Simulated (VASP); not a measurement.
KRb:

```xyz
2
Lattice="0.0000 3.3695 3.3695 3.3695 0.0000 3.3695 3.3695 3.3695 0.0000" Properties=species:S:1:pos:R:3 pbc="T T T"
K     0.0000    0.0000    0.0000
Rb    3.3695    3.3695    3.3695
```

The cell was generated, and may not be a known phase.

* Program: VASP 6.6.1
* Task: relaxation of cell and atoms
* Functional: PBE
* Potentials or basis: VASP PAW PBE potentials, release 64 (K_sv, Rb_sv)
* Cutoff: 500 eV
* k mesh: 5 × 5 × 5
* Occupations: gaussian, width 0.2 eV
* Spin: no spin polarisation

At the start: pressure 8.4 GPa; volume 38.25 Å³/atom.

Problem. How do energy, volume and symmetry change on relaxing?

Solution. Over 5 steps the energy falls by 747.8 meV/atom and the volume is 86.02 Å³/atom (+124.9 %); space group Fm-3m (No. 225, to 0.1 Å) before and after.

Step by step:
| step | energy change (eV) | largest force (eV/Å) | pressure (GPa) | volume (Å³) |
| --- | --- | --- | --- | --- |
| 1 | 0.0000 | 0.0000 | 8.42 | 76.51 |
| 2 | -0.9058 | 0.0000 | 3.94 | 101.02 |
| 3 | -1.4655 | 0.0000 | 0.49 | 150.80 |
| 4 | -1.4917 | 0.0000 | 0.16 | 164.17 |
| 5 | -1.4956 | 0.0000 | 0.01 | 172.05 |

Final structure:
```
K Rb
1.0
     0.00000    4.41443    4.41443
     4.41443    0.00000    4.41443
     4.41443    4.41443    0.00000
K Rb
1 1
Direct
  0.00000 0.00000 0.00000
  0.50000 0.50000 0.50000
```

Caveat: the volume moved by over 15 % at a fixed basis, so the end points are rough.

Cost: the PBE cell relaxation behind this (2 atoms in its input) took 61 s of wall time on one MPI rank of Intel Xeon (Emerald Rapids). Command: `mpirun -np 1 vasp_std > vasp.out`. The host was shared, so the time is rough.
